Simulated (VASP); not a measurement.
# ZnS (F-43m) in VASP: notebook, part 2 of 2

VASP 6.6.1.

### 4 Single point, r2SCAN (17.80 Å³/atom)

This run uses another cell than the first one, of 17.80 Å³/atom.

File POSCAR:

```
ZnS
1.0
    0.0000000000      2.6111413997      2.6111413997
    2.6111413997      0.0000000000      2.6111413997
    2.6111413997      2.6111413997      0.0000000000
Zn S
1 1
Direct
    0.2500000000      0.2500000000      0.2500000000
    0.0000000000      0.0000000000      0.0000000000
```

File INCAR.step1:

```
SYSTEM = ZnS
PREC = Accurate
ENCUT = 550
ISMEAR = 0
SIGMA = 0.02
LREAL = .FALSE.
LASPH = .TRUE.
NELM = 120
NBANDS = 16
GGA = PE
ALGO = Normal
EDIFF = 1E-5
LWAVE = .TRUE.
LCHARG = .FALSE.
GGA_COMPAT = .FALSE.
```

File INCAR.step2:

```
SYSTEM = ZnS
PREC = Accurate
ENCUT = 550
EDIFF = 1E-6
ISMEAR = 0
SIGMA = 0.02
LREAL = .FALSE.
LASPH = .TRUE.
NELM = 120
ALGO = Normal
ISIF = 2
LWAVE = .FALSE.
LCHARG = .FALSE.
METAGGA = R2SCAN
LMIXTAU = .TRUE.
NBANDS = 16
ISTART = 1
GGA_COMPAT = .FALSE.
```

File KPOINTS:

```
regular mesh
0
G
  8 8 8
  0 0 0
```

Potentials or basis: VASP PAW PBE potentials, release 64 (Zn, S).

Launch:

```bash
> cat potpaw_PBE.64/Zn/POTCAR potpaw_PBE.64/S/POTCAR > POTCAR
> cp INCAR.step1 INCAR
> mpirun -np 1 vasp_std > vasp.out
> cp INCAR.step2 INCAR
> mpirun -np 1 vasp_std > vasp.out
```

OUTCAR:

```text
SYSTEM = ZnS
   PREC = Accurate
   ENCUT = 550
   EDIFF = 1E-6
   ISMEAR = 0
   LREAL = .FALSE.
   LASPH = .TRUE.
   NELM = 120
   ISIF = 2
   METAGGA = R2SCAN
   ISTART = 1

 ion  position               nearest neighbor table
   1  0.250  0.250  0.250-   2 2.26   2 2.26   2 2.26   2 2.26
   2  0.000  0.000  0.000-   1 2.26   1 2.26   1 2.26   1 2.26

  LATTYP: Found a face centered cubic cell.
 ALAT       =     5.2222827994

  Lattice vectors:

 A1 = (   0.0000000000,   2.6111413997,   2.6111413997)
 A2 = (   2.6111413997,   0.0000000000,   2.6111413997)
 A3 = (   2.6111413997,   2.6111413997,   0.0000000000)

Analysis of symmetry for initial positions (statically):
=====================================================================
 Subroutine PRICEL returns:
 Original cell was already a primitive cell.

 Routine SETGRP: Setting up the symmetry group for a
 face centered cubic supercell.

 Subroutine GETGRP returns: Found 24 space group operations
 (whereof 24 operations were pure point group operations)
 out of a pool of 48 trial point group operations.

The static configuration has the point symmetry T_d .

Analysis of symmetry for dynamics (positions and initial velocities):
=====================================================================
 Subroutine PRICEL returns:
 Original cell was already a primitive cell.

 Routine SETGRP: Setting up the symmetry group for a
 face centered cubic supercell.

 Subroutine GETGRP returns: Found 24 space group operations
 (whereof 24 operations were pure point group operations)
 out of a pool of 48 trial point group operations.

The dynamic configuration has the point symmetry T_d .

 Subroutine INISYM returns: Found 24 space group operations
 (whereof 24 operations are pure point group operations),
 and found     1 'primitive' translations

----------------------------------------------------------------------------------------

                                     Primitive cell

  volume of cell :      35.6058

  direct lattice vectors                    reciprocal lattice vectors
     0.000000000  2.611141400  2.611141400    -0.191487140  0.191487140  0.191487140
     2.611141400  0.000000000  2.611141400     0.191487140 -0.191487140  0.191487140
     2.611141400  2.611141400  0.000000000     0.191487140  0.191487140 -0.191487140

  length of vectors
     3.692711581  3.692711581  3.692711581     0.331665456  0.331665456  0.331665456

  position of ions in fractional coordinates (direct lattice)
     0.250000000  0.250000000  0.250000000
     0.000000000  0.000000000  0.000000000

  ion indices of the primitive-cell ions
   primitive index   ion index
                 1           1
                 2           2

----------------------------------------------------------------------------------------

 KPOINTS: regular mesh

Automatic generation of k-mesh.
 Grid dimensions read from file:
 generate k-points for:    8    8    8

 Generating k-lattice:

  Cartesian coordinates                     Fractional coordinates (reciprocal lattice)
    -0.023935893  0.023935893  0.023935893     0.125000000  0.000000000  0.000000000
     0.023935893 -0.023935893  0.023935893     0.000000000  0.125000000  0.000000000
     0.023935893  0.023935893 -0.023935893     0.000000000  0.000000000  0.125000000

  Length of vectors
     0.041458182  0.041458182  0.041458182

  Shift w.r.t. Gamma in fractional coordinates (k-lattice)
     0.000000000  0.000000000  0.000000000

 Subroutine IBZKPT returns following result:
 ===========================================

 Found     29 irreducible k-points:

 Following reciprocal coordinates:
            Coordinates               Weight
  0.000000  0.000000  0.000000      1.000000
  0.125000  0.000000  0.000000      8.000000
  0.250000  0.000000  0.000000      8.000000
  0.375000  0.000000  0.000000      8.000000
  0.500000  0.000000  0.000000      4.000000
  0.125000  0.125000  0.000000      6.000000
[... 16 lines left out ...]
  0.500000  0.250000  0.125000     48.000000
 -0.375000  0.250000  0.125000     24.000000
 [... further k-points ...]
   k-points           NKPTS =     29   k-points in BZ     NKDIM =     29   number of bands    NBANDS=     16
   number of dos      NEDOS =    301   number of ions     NIONS =      2
   total plane-waves  NPLWV =  21952
   dimension x,y,z NGX =    28 NGY =   28 NGZ =   28
   dimension x,y,z NGXF=    56 NGYF=   56 NGZF=   56
   ions per type =               1   1
   NGX,Y,Z   is equivalent  to a cutoff of  12.61, 12.61, 12.61 a.u.
   NGXF,Y,Z  is equivalent  to a cutoff of  25.21, 25.21, 25.21 a.u.
 SYSTEM =  ZnS
   PREC   = accura    normal or accurate (medium, high low for compatibility)
   ISTART =      1    job   : 0-new  1-cont  2-samecut
   ICHARG =      0    charge: 1-file 2-atom 10-const
   ISPIN  =      1    spin polarized calculation?
   LNONCOLLINEAR =      F non collinear calculations
   LSORBIT =      F    spin-orbit coupling
   LASPH  =      T    aspherical Exc in radial PAW
   ENCUT  =  550.0 eV  40.42 Ry    6.36 a.u.   7.06  7.06  7.06*2*pi/ulx,y,z
   NELM   =    120;   NELMIN=  2; NELMDL=  0     # of ELM steps
   EDIFF  = 0.1E-05   stopping-criterion for ELM
   LREAL  =      F    real-space projection
   EDIFFG = 0.1E-04   stopping-criterion for IOM
   NSW    =      0    number of steps for IOM
   IBRION =     -1    ionic relax: 0-MD 1-quasi-New 2-CG
   NFREE  =      0    steps in history (QN), initial steepest desc. (CG)
   ISIF   =      2    stress and relaxation
   ISYM   =      2    0-nonsym 1-usesym 2-fastsym
   POTIM  = 0.5000    time-step for ionic-motion
   TEBEG  =    0.0;   TEEND  =   0.0 temperature during run
   PSTRESS=    0.0 pullay stress
   NELECT =      18.0000    total number of electrons
   NUPDOWN=      -1.0000    fix difference up-down
   EMIN   =  10.00;   EMAX   =-10.00  energy-range for DOS
   EFERMI =   0.00;   METHOD = LEGACY
   ISMEAR =     0;   SIGMA  =   0.02  broadening in eV -4-tet -1-fermi 0-gaus
   EFERMI_NEDOS =   21; number of points for ismear=-14 and -15
   IALGO  =     38    algorithm
   IMIX   =      4    mixing-type and parameters
     AMIX     =   0.40;   BMIX     =  1.00
     AMIX_MAG =   1.60;   BMIX_MAG =  1.00
  volume/ion in A,a.u.               =      17.80       120.14
  Fermi-wavevector in a.u.,A,eV,Ry     =   1.304143  2.464473 23.140645  1.700789
  Thomas-Fermi vector in A             =   2.435099
   LORBIT       =      0    0 simple, 1 ext, 2 COOP (PROOUT), +10 PAW based schemes
   METAGGA = R2SCAN    functional components
   LHFCALC =     F    Hartree Fock is set to
   AEXX    =    0.0000 exact exchange contribution
   IVDW    =     0    specifies the selected vdW correction
   LEPSILON=     F    determine dielectric tensor
   LRPA    =     F    only Hartree local field effects (RPA)
 non-spin polarized calculation
 Gauss-broadening in eV      SIGMA  =   0.02
  energy-cutoff  :      550.00
  volume of cell :       35.61
 maximum number of plane-waves:      1056
   NGX = 15   NGY = 15   NGZ = 15

 number of electron      17.9999987 magnetization

 Free energy of the ion-electron system (eV)
  ---------------------------------------------------
  ext. energy  EPLUGINS =         0.00000000
  ---------------------------------------------------
  free energy    TOTEN  =       -18.77419072 eV

  energy without entropy =      -18.77419072  energy(sigma->0) =      -18.77419072

 E-fermi :   3.0219     XC(G=0): -10.8153

 val. band max:        2.8592091403   @ k =   0.0000   0.0000   0.0000
 cond. band min:       6.0267325929   @ k =   0.0000   0.0000   0.0000
 fundamental gap:      3.1675234526
 Fermi energy:         3.0219346863

 k-point     1 :       0.0000    0.0000    0.0000
  band No.  band energies     occupation
      1     -11.6159      2.00000
      2      -4.1183      2.00000
      3      -4.1183      2.00000
      4      -4.1183      2.00000
      5      -3.4313      2.00000
      6      -3.4313      2.00000
[... 8 lines left out ...]
     15      15.2647      0.00000
     16      16.0416      0.00000
[... 419 lines left out ...]
 k-point    24 :      -0.3750    0.2500    0.1250
  band No.  band energies     occupation
      1     -10.2748      2.00000
      2      -3.9642      2.00000
      3      -3.8797      2.00000
      4      -3.5404      2.00000
      5      -3.4206      2.00000
      6      -3.1189      2.00000
[... 8 lines left out ...]
     15      17.3939      0.00000
     16      18.4068      0.00000

 [... further k-points ...]

------------------------ aborting loop because EDIFF is reached ----------------------------------------

  FORCE on cell =-STRESS in cart. coord.  units (eV):
  Direction    XX          YY          ZZ          XY          YZ          ZX
  --------------------------------------------------------------------------------------
  -------------------------------------------------------------------------------------
  Total        2.0210797      2.0210797      2.0210797      0.0000000     -0.0000000      0.0000000
  in kB       90.9437496     90.9437496     90.9437496      0.0000000     -0.0000000      0.0000000
  external PRESSURE =      90.9437496 kB  Pullay stress =       0.0000000 kB

 VOLUME and BASIS-vectors are now :
 -----------------------------------------------------------------------------
  energy-cutoff  :      550.00
  volume of cell :       35.61
      direct lattice vectors                 reciprocal lattice vectors
     0.000000000  2.611141400  2.611141400    -0.191487140  0.191487140  0.191487140
     2.611141400  0.000000000  2.611141400     0.191487140 -0.191487140  0.191487140
     2.611141400  2.611141400  0.000000000     0.191487140  0.191487140 -0.191487140

 POSITION                                       TOTAL-FORCE (eV/Angst)
 -----------------------------------------------------------------------------------
      1.30557      1.30557      1.30557        -0.000000     -0.000000     -0.000000
      0.00000      0.00000      0.00000         0.000000      0.000000      0.000000
 -----------------------------------------------------------------------------------
    total drift:                               -0.000000     -0.000000     -0.000000

  FREE ENERGIE OF THE ION-ELECTRON SYSTEM (eV)
  ---------------------------------------------------
  free  energy   TOTEN  =       -18.7741907223 eV

  energy  without entropy=      -18.7741907223  energy(sigma->0) =      -18.77419072
```

Run time: 82 s. Hardware: 1 thread of Intel Xeon (Emerald Rapids), shared host; peak memory 0.17 GiB.

What came out:

| Property | Result |
| --- | --- |
| Free energy | -18.7742 eV |
| Pressure | 9.1 GPa |
| Band gap on the k mesh | 3.17 eV |

Caveat: the cell stands under pressure; the PAW data sets were made with another functional, which shifts forces and pressure a little. A k mesh can miss the band edges.

### 5 The runs side by side

```tsv
cell	gap on the mesh (eV)	pressure (GPa)
a = 3.772 Å, angles 60.0°, 2 atoms	2.86	2.5
a = 3.885 Å, angles 60.0°, 2 atoms	2.44	-4.0
a = 3.693 Å, angles 60.0°, 2 atoms	3.17	9.1
```

Alike in all rows: task single point; level r2SCAN; potentials or basis VASP PAW PBE potentials, release 64 (Zn, S); no spin polarisation; k mesh 8 × 8 × 8; cutoff (eV) 550; smearing gaussian 0.02 eV.

Caveats: the PAW data sets were made with another functional, which shifts forces and pressure a little; the cell stands under tension (at least some runs); the cell stands under pressure (at least some runs).

Total energies depend on the potentials used, so only differences within one code and one set of settings carry meaning.
